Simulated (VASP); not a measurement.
# Co (Fd-3m) in VASP: further runs

Runs on Co. Level: PBE. Tasks: electric field gradients.

All numbers are computed with VASP 6.6.1; they aren't measurements. Logs are shortened: lines on timing, memory, paths and dates and some standing lists are left out, and cuts for length are marked.

### 1 The cell of the first run

Symmetry: Fd-3m, No. 227, cubic system. Conventional cell: a = 4.976 Å, b = 4.976 Å, c = 4.976 Å, α = 90.00°, β = 90.00°, γ = 90.00°. Co (site symmetry -43m) has 4 Co at 2.15 Å within 2.9 Å.

This isn't the form of Co at room conditions, which is hcp.

### 2 Electric field gradients, PBE, collinear spin, ferromagnetic start (15.40 Å³/atom)

File INCAR:

```
PREC = Accurate ; ENCUT = 520
EDIFF = 1E-8 ; ISMEAR = -1
SIGMA = 0.05 ; LREAL = False
LASPH = True ; NELM = 150
ALGO = Normal ; ISIF = 2
LWAVE = False ; LCHARG = False
ISPIN = 2 ; MAGMOM = 2 2
LORBIT = 11 ; LMAXMIX = 4
GGA = PE ; LEFG = True
NBANDS = 20
```

File KPOINTS:

```
Automatic mesh
0
Gamma
  12 12 12
```

File POSCAR:

```
Co
1.0
    0.0000000000      2.4878961276      2.4878961276
    2.4878961276      0.0000000000      2.4878961276
    2.4878961276      2.4878961276      0.0000000000
Co
2
Direct
    0.0000000000      0.0000000000      0.0000000000
    0.2500000000      0.2500000000      0.2500000000
```

Potentials or basis: VASP PAW PBE potentials, release 64 (Co).

On the command line:

```bash
> cat potpaw_PBE.64/Co/POTCAR > POTCAR
> mpirun -np 1 vasp_std > vasp.out
```

OUTCAR:

```text
PREC = Accurate
   ENCUT = 520
   EDIFF = 1E-8
   ISMEAR = -1
   LREAL = False
   LASPH = True
   NELM = 150
   ISIF = 2
   ISPIN = 2
   LORBIT = 11
   GGA = PE

 ion  position               nearest neighbor table
   1  0.000  0.000  0.000-   2 2.15   2 2.15   2 2.15   2 2.15
   2  0.250  0.250  0.250-   1 2.15   1 2.15   1 2.15   1 2.15

  LATTYP: Found a face centered cubic cell.
 ALAT       =     4.9757922552

  Lattice vectors:

 A1 = (   0.0000000000,   2.4878961276,   2.4878961276)
 A2 = (   2.4878961276,   0.0000000000,   2.4878961276)
 A3 = (   2.4878961276,   2.4878961276,   0.0000000000)

Analysis of symmetry for initial positions (statically):
=====================================================================
 Subroutine PRICEL returns:
 Original cell was already a primitive cell.

 Routine SETGRP: Setting up the symmetry group for a
 face centered cubic supercell.

 Subroutine GETGRP returns: Found 48 space group operations
 (whereof 24 operations were pure point group operations)
 out of a pool of 48 trial point group operations.

The static configuration has the point symmetry T_d .
 The point group associated with its full space group is O_h .

Analysis of symmetry for dynamics (positions and initial velocities):
=====================================================================
 Subroutine PRICEL returns:
 Original cell was already a primitive cell.

 Routine SETGRP: Setting up the symmetry group for a
 face centered cubic supercell.

 Subroutine GETGRP returns: Found 48 space group operations
 (whereof 24 operations were pure point group operations)
 out of a pool of 48 trial point group operations.

The dynamic configuration has the point symmetry T_d .
 The point group associated with its full space group is O_h .

Analysis of structural, dynamic, and magnetic symmetry:
=====================================================================
 Subroutine PRICEL returns:
 Original cell was already a primitive cell.

 Routine SETGRP: Setting up the symmetry group for a
 face centered cubic supercell.

 Subroutine GETGRP returns: Found 48 space group operations
 (whereof 24 operations were pure point group operations)
 out of a pool of 48 trial point group operations.

The overall configuration has the point symmetry T_d .
 The point group associated with its full space group is O_h .

 Subroutine INISYM returns: Found 48 space group operations
 (whereof 24 operations are pure point group operations),
 and found     1 'primitive' translations

----------------------------------------------------------------------------------------

                                     Primitive cell

  volume of cell :      30.7983

  direct lattice vectors                    reciprocal lattice vectors
     0.000000000  2.487896128  2.487896128    -0.200973021  0.200973021  0.200973021
     2.487896128  0.000000000  2.487896128     0.200973021 -0.200973021  0.200973021
     2.487896128  2.487896128  0.000000000     0.200973021  0.200973021 -0.200973021

  length of vectors
     3.518416445  3.518416445  3.518416445     0.348095483  0.348095483  0.348095483

  position of ions in fractional coordinates (direct lattice)
     0.000000000  0.000000000  0.000000000
     0.250000000  0.250000000  0.250000000

  ion indices of the primitive-cell ions
   primitive index   ion index
                 1           1
                 2           2

----------------------------------------------------------------------------------------

 KPOINTS: Automatic mesh

Automatic generation of k-mesh.
 Grid dimensions read from file:
 generate k-points for:   12   12   12

 Generating k-lattice:

  Cartesian coordinates                     Fractional coordinates (reciprocal lattice)
    -0.016747752  0.016747752  0.016747752     0.083333333  0.000000000  0.000000000
     0.016747752 -0.016747752  0.016747752     0.000000000  0.083333333  0.000000000
     0.016747752  0.016747752 -0.016747752     0.000000000  0.000000000  0.083333333

  Length of vectors
     0.029007957  0.029007957  0.029007957

  Shift w.r.t. Gamma in fractional coordinates (k-lattice)
     0.000000000  0.000000000  0.000000000

 Subroutine IBZKPT returns following result:
 ===========================================

 Found     72 irreducible k-points:

 Following reciprocal coordinates:
            Coordinates               Weight
  0.000000  0.000000  0.000000      1.000000
  0.083333  0.000000  0.000000      8.000000
  0.166667  0.000000  0.000000      8.000000
  0.250000  0.000000  0.000000      8.000000
  0.333333  0.000000  0.000000      8.000000
  0.416667  0.000000  0.000000      8.000000
[... 16 lines left out ...]
  0.500000  0.166667  0.000000     24.000000
 -0.416667  0.166667  0.000000     24.000000
 [... further k-points ...]
   k-points           NKPTS =     72   k-points in BZ     NKDIM =     72   number of bands    NBANDS=     20
   number of dos      NEDOS =    301   number of ions     NIONS =      2
   total plane-waves  NPLWV =  21952
   dimension x,y,z NGX =    28 NGY =   28 NGZ =   28
   dimension x,y,z NGXF=    56 NGYF=   56 NGZF=   56
   ions per type =               2
   NGX,Y,Z   is equivalent  to a cutoff of  13.23, 13.23, 13.23 a.u.
   NGXF,Y,Z  is equivalent  to a cutoff of  26.46, 26.46, 26.46 a.u.
 SYSTEM =  unknown system
   PREC   = accura    normal or accurate (medium, high low for compatibility)
   ISTART =      0    job   : 0-new  1-cont  2-samecut
   ICHARG =      2    charge: 1-file 2-atom 10-const
   ISPIN  =      2    spin polarized calculation?
   LNONCOLLINEAR =      F non collinear calculations
   LSORBIT =      F    spin-orbit coupling
   LASPH  =      T    aspherical Exc in radial PAW
   ENCUT  =  520.0 eV  38.22 Ry    6.18 a.u.   6.54  6.54  6.54*2*pi/ulx,y,z
   NELM   =    150;   NELMIN=  2; NELMDL= -5     # of ELM steps
   EDIFF  = 0.1E-07   stopping-criterion for ELM
   LREAL  =      F    real-space projection
   EDIFFG = 0.1E-06   stopping-criterion for IOM
   NSW    =      0    number of steps for IOM
   IBRION =     -1    ionic relax: 0-MD 1-quasi-New 2-CG
   NFREE  =      0    steps in history (QN), initial steepest desc. (CG)
   ISIF   =      2    stress and relaxation
   ISYM   =      2    0-nonsym 1-usesym 2-fastsym
   POTIM  = 0.5000    time-step for ionic-motion
   TEBEG  =    0.0;   TEEND  =   0.0 temperature during run
   PSTRESS=    0.0 pullay stress
   NELECT =      18.0000    total number of electrons
   NUPDOWN=      -1.0000    fix difference up-down
   EMIN   =  10.00;   EMAX   =-10.00  energy-range for DOS
   EFERMI =   0.00;   METHOD = LEGACY
   ISMEAR =    -1;   SIGMA  =   0.05  broadening in eV -4-tet -1-fermi 0-gaus
   EFERMI_NEDOS =   21; number of points for ismear=-14 and -15
   IALGO  =     38    algorithm
   IMIX   =      4    mixing-type and parameters
     AMIX     =   0.40;   BMIX     =  1.00
     AMIX_MAG =   1.60;   BMIX_MAG =  1.00
  volume/ion in A,a.u.               =      15.40       103.92
  Fermi-wavevector in a.u.,A,eV,Ry     =   1.368748  2.586558 25.490113  1.873470
  Thomas-Fermi vector in A             =   2.494684
   LORBIT       =     11    0 simple, 1 ext, 2 COOP (PROOUT), +10 PAW based schemes
   GGA     = PE    functional components
   LHFCALC =     F    Hartree Fock is set to
   AEXX    =    0.0000 exact exchange contribution
   IVDW    =     0    specifies the selected vdW correction
   LEPSILON=     F    determine dielectric tensor
   LRPA    =     F    only Hartree local field effects (RPA)
 spin polarized calculation
  energy-cutoff  :      520.00
  volume of cell :       30.80
 maximum number of plane-waves:       869
 NGX is ok and might be reduce to    28
   NGX = 13   NGY = 13   NGZ = 13

 number of electron      18.0000008 magnetization       3.3846923

 Free energy of the ion-electron system (eV)
  ---------------------------------------------------
  ext. energy  EPLUGINS =         0.00000000
  ---------------------------------------------------
  free energy    TOTEN  =       -11.48648282 eV

  energy without entropy =      -11.46854112  energy(sigma->0) =      -11.47751197

 E-fermi :   5.8932     XC(G=0): -11.1592

 val. band max:        5.8807351778   @ k =  -0.4167   0.2500   0.0833
 cond. band min:       5.8932259309   @ k =  -0.1667   0.2500   0.0833
 fundamental gap:      0.0124907531
 Fermi energy:         5.8931779236

 spin component 1

 k-point     1 :       0.0000    0.0000    0.0000
  band No.  band energies     occupation
      1      -0.8064      1.00000
      2       2.3997      1.00000
      3       2.3997      1.00000
      4       2.6527      1.00000
      5       2.6527      1.00000
      6       2.6527      1.00000
[... 12 lines left out ...]
     19      21.6684      0.00000
     20      23.4781      0.00000
[... 507 lines left out ...]
 k-point    24 :      -0.4167    0.1667    0.0000
  band No.  band energies     occupation
      1       2.0438      1.00000
      2       2.3847      1.00000
      3       2.3894      1.00000
      4       2.6088      1.00000
      5       3.0136      1.00000
      6       3.0533      1.00000
[... 12 lines left out ...]
     19      25.8669      0.00000
     20      26.1806      0.00000

 [... further k-points ...]

 spin component 2

 k-point     1 :       0.0000    0.0000    0.0000
  band No.  band energies     occupation
      1      -0.6880      1.00000
      2       4.0445      1.00000
      3       4.0445      1.00000
      4       4.0640      1.00000
      5       4.0640      1.00000
      6       4.0640      1.00000
[... 12 lines left out ...]
     19      21.6545      0.00000
     20      23.5380      0.00000
[... 507 lines left out ...]
 k-point    24 :      -0.4167    0.1667    0.0000
  band No.  band energies     occupation
      1       2.9072      1.00000
      2       3.4876      1.00000
      3       3.8971      1.00000
      4       3.9881      1.00000
      5       4.4361      1.00000
      6       4.6343      1.00000
[... 12 lines left out ...]
     19      26.1700      0.00000
     20      26.4407      0.00000

 [... further k-points ...]

------------------------ aborting loop because EDIFF is reached ----------------------------------------

  FORCE on cell =-STRESS in cart. coord.  units (eV):
  Direction    XX          YY          ZZ          XY          YZ          ZX
  --------------------------------------------------------------------------------------
  -------------------------------------------------------------------------------------
  Total        1.2091715      1.2091715      1.2091715     -0.0000000     -0.0000000      0.0000000
  in kB       62.9030565     62.9030565     62.9030565     -0.0000000     -0.0000000      0.0000000
  external PRESSURE =      62.9030565 kB  Pullay stress =       0.0000000 kB

 VOLUME and BASIS-vectors are now :
 -----------------------------------------------------------------------------
  energy-cutoff  :      520.00
  volume of cell :       30.80
      direct lattice vectors                 reciprocal lattice vectors
     0.000000000  2.487896128  2.487896128    -0.200973021  0.200973021  0.200973021
     2.487896128  0.000000000  2.487896128     0.200973021 -0.200973021  0.200973021
     2.487896128  2.487896128  0.000000000     0.200973021  0.200973021 -0.200973021

 POSITION                                       TOTAL-FORCE (eV/Angst)
 -----------------------------------------------------------------------------------
      0.00000      0.00000      0.00000        -0.000000      0.000000      0.000000
      1.24395      1.24395      1.24395         0.000000     -0.000000     -0.000000
 -----------------------------------------------------------------------------------
    total drift:                                0.000000      0.000000      0.000000

  FREE ENERGIE OF THE ION-ELECTRON SYSTEM (eV)
  ---------------------------------------------------
  free  energy   TOTEN  =       -11.4864828248 eV

  energy  without entropy=      -11.4685411231  energy(sigma->0) =      -11.47751197

 Electric field gradients (V/A^2)
---------------------------------------------------------------------
 ion       V_xx      V_yy      V_zz      V_xy      V_xz      V_yz
---------------------------------------------------------------------
   1      -0.000    -0.000    -0.000     0.002     0.002     0.002
   2      -0.000    -0.000    -0.000     0.002     0.002     0.002
---------------------------------------------------------------------

 Electric field gradients after diagonalization (V/A^2)
 (convention: |V_zz| > |V_xx| > |V_yy|)
----------------------------------------------------------------------
 ion       V_xx      V_yy      V_zz     asymmetry (V_yy - V_xx)/ V_zz
----------------------------------------------------------------------
   1      -0.002    -0.002     0.003       0.000
   2      -0.002    -0.002     0.003       0.000
----------------------------------------------------------------------

           NMR quadrupolar parameters

 Cq : quadrupolar parameter    Cq=e*Q*V_zz/h
 eta: asymmetry parameters     (V_yy - V_xx)/ V_zz
 Q  : nuclear electric quadrupole moment in mb (millibarn)
----------------------------------------------------------------------
 ion       Cq(MHz)       eta       Q (mb)
----------------------------------------------------------------------
   1       0.000       0.000       1.000
   2       0.000       0.000       1.000
----------------------------------------------------------------------

 total charge

# of ion       s       p       d       tot
------------------------------------------
    1        0.552   0.380   7.350   8.282
    2        0.552   0.380   7.350   8.282
--------------------------------------------------
tot          1.104   0.759  14.699  16.563

 magnetization (x)

# of ion       s       p       d       tot
------------------------------------------
    1       -0.029  -0.008   1.712   1.676
    2       -0.029  -0.008   1.712   1.676
--------------------------------------------------
tot         -0.057  -0.016   3.425   3.352
```

It took 55 s on 1 thread of Intel Xeon 6975P-C (Granite Rapids), shared host; peak memory 0.21 GiB.

What came out:

```
Free energy                                           : -11.4865 eV
Pressure                                              : 6.3 GPa
Net moment                                            : 3.38 μB per cell
Site moments                                          : Co +1.68 μB
Largest electric field gradient by atom               : under 0.05 V/Å² on every atom
Valence electrons inside the program's atomic spheres : Co 8.28
```

Levels at points of the mesh, in eV from the Fermi level:
Spin up:
```csv
k point,band 7,band 8,band 9,band 10,band 11,band 12,band 13,band 14,band 15,band 16
"(0.00, 0.00, 0.00)",-1.57,-1.57,-1.57,-0.52,-0.52,12.83,12.83,12.83,13.14,13.14
"(0.50, 0.00, 0.00)",-1.43,-1.27,-1.27,-0.59,-0.59,0.91,9.37,9.37,12.47,13.30
"(0.50, 0.50, 0.00)",-1.96,-1.96,-0.41,-0.41,1.40,1.40,4.82,4.82,10.08,10.08
```
Spin down:
| k point | band 5 | band 6 | band 7 | band 8 | band 9 | band 10 |
| --- | --- | --- | --- | --- | --- | --- |
| (0.00, 0.00, 0.00) | -1.83 | -1.83 | 0.01 | 0.01 | 0.01 | 1.54 |
| (0.50, 0.00, 0.00) | -1.77 | -1.77 | -1.13 | 0.60 | 0.60 | 1.23 |
| (0.50, 0.50, 0.00) | -1.37 | -1.37 | -0.11 | -0.11 | 1.38 | 1.38 |

Caveat: the cell stands under pressure.

(Continued in part 2 of 2.)
